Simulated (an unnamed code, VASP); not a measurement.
## CdInS2 in VASP and in the unnamed code

```xyz
4
Lattice="3.6947 0.0000 0.0000 -1.8473 3.1997 0.0000 0.0000 0.0000 7.4762" Properties=species:S:1:pos:R:3 pbc="T T T"
Cd    0.0000    0.0000    0.0000
In    0.0000    0.0000    3.7381
S     1.8473    1.0666    5.3917
S     0.0000    2.1331    2.0845
```

Alike in both runs: task single point; functional PBE; k mesh 12 × 12 × 6; occupations gaussian, width 0.15 eV; no spin polarisation.

|  | VASP | unnamed code |
| --- | --- | --- |
| version | VASP 6.6.1 | unnamed code |
| potentials or method | VASP PAW PBE potentials, release 64 (Cd, In_d, S) | scalar-relativistic, plane waves, PAW |
| plane-wave cutoff (eV) | 520 | 420 |
| valence electrons in the cell | 37 | 45 |

|  | VASP | unnamed code | unnamed code less VASP |
| --- | --- | --- | --- |
| gap on the k mesh at the Fermi level (eV) | none | none | - |
| pressure (GPa) | 0.2 | 0.1 | -0.06 |
| traceless stress, the component that is largest in VASP (GPa) | -6.41 | -6.46 | -0.056 |
| rms of the force components (eV/Å) | 0.102 | 0.110 | +0.0072 |

Atom by atom the forces differ by 0.007 eV/Å (rms over components). A gap of «none» marks a metal or a gap that the smearing closes. VASP's potentials hold 37 valence electrons a cell and the unnamed code's 45, so a difference there can come from the potentials and not from the codes.

Run times:

- unnamed code: 8.1 s of wall time on 2 threads of an Intel Xeon at 2.7 GHz, started by `dft run input.yaml --threads 2 --pin off --max-ram 4096MiB --backend cpu --events-out ev --progress --plain --runs-dir out`.

Each time is that of a single run on a shared host, so it is rough. A run may also have computed things that aren't shown. The unnamed code was a development build. These times show the scale of the cost.
